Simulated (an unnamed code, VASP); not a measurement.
## Sn: VASP beside the unnamed code

Contents of INCAR:

```
PREC     = Accurate       # precision mode
ENCUT    = 520            # plane-wave cutoff, eV
EDIFF    = 1E-6           # SCF threshold, eV
ISMEAR   = -1             # smearing method
SIGMA    = 0.05           # smearing width, eV
LREAL    = F              # projectors in reciprocal space
LASPH    = T              # aspherical terms in the spheres
NELM     = 80             # most SCF steps
ALGO     = Fast           # electronic algorithm
ISIF     = 2              # what is computed and relaxed
LWAVE    = F              # write WAVECAR
LCHARG   = F              # write CHGCAR
GGA      = PE             # functional
NBANDS   = 21             # bands
```

KPOINTS

```
regular mesh
0
Gamma
  9 9 9
```

Contents of POSCAR:

```
Sn
1.0
   -2.8801207477      2.8801207477      1.5666540120
    2.8801207477     -2.8801207477      1.5666540120
    2.8801207477      2.8801207477     -1.5666540120
Sn
2
Direct
    0.0000000000      0.0000000000      0.0000000000
    0.7500000000      0.2500000000      0.5000000000
```

File input.yaml:

```yaml
crystal:
  lattice:
    - [-2.8801207477, 2.8801207477, 1.566654012]
    - [2.8801207477, -2.8801207477, 1.566654012]
    - [2.8801207477, 2.8801207477, -1.566654012]
  atoms:
    - { symbol: Sn, position: [0.0, 0.0, 0.0] }
    - { symbol: Sn, position: [0.75, 0.25, 0.5] }
hamiltonian:
  xc: pbe
  pseudopotentials: { kind: paw }
kpoints:
  mp_grid: { grid: [9, 9, 9] }
scf:
  occupations: { method: fermi_dirac, width: 0.05 }
output:
  forces: true
  stress: true
  eigenvalues: true
  write_density: true
  write_potential: true
  elf: true
  volumetric_format: npy
```

Alike in both runs: task single point; functional PBE; k mesh 9 × 9 × 9; occupations fermi-dirac, width 0.05 eV; no spin polarisation.

```csv
,VASP,unnamed code
version,VASP 6.6.1,unnamed code
potentials or method,"VASP PAW PBE potentials, release 64 (Sn_d)",unnamed-code PAW
plane-wave cutoff (eV),520,420
valence electrons in the cell,28,28
```

|  | VASP | unnamed code | unnamed code less VASP |
| --- | --- | --- | --- |
| gap on the k mesh at the Fermi level (eV) | none | none | - |
| pressure (GPa) | 5.2 | 5.3 | +0.06 |
| traceless stress, the component that is largest in VASP (GPa) | -0.55 | -0.55 | 0.000 |

A gap of «none» marks a metal or a gap that the smearing closes.

Cost of the runs:

|  | VASP | unnamed code |
| --- | --- | --- |
| wall time | not given | 2.5 s |
| run on | 1 core | 2 threads |
| processor | AMD EPYC 7R13 (Zen 3) | Arm Neoverse V2 |
| launch command | `mpirun -np 1 vasp_std > vasp.out` | `dft run input.yaml --threads 2 --pin off --max-ram 5632MiB --backend cpu --events-out ev --progress --plain --runs-dir out` |

Each run was timed once on a host shared with other jobs, which can slow it. A run may also have computed things that aren't shown. The unnamed code was a development build. These times show the scale of the cost.
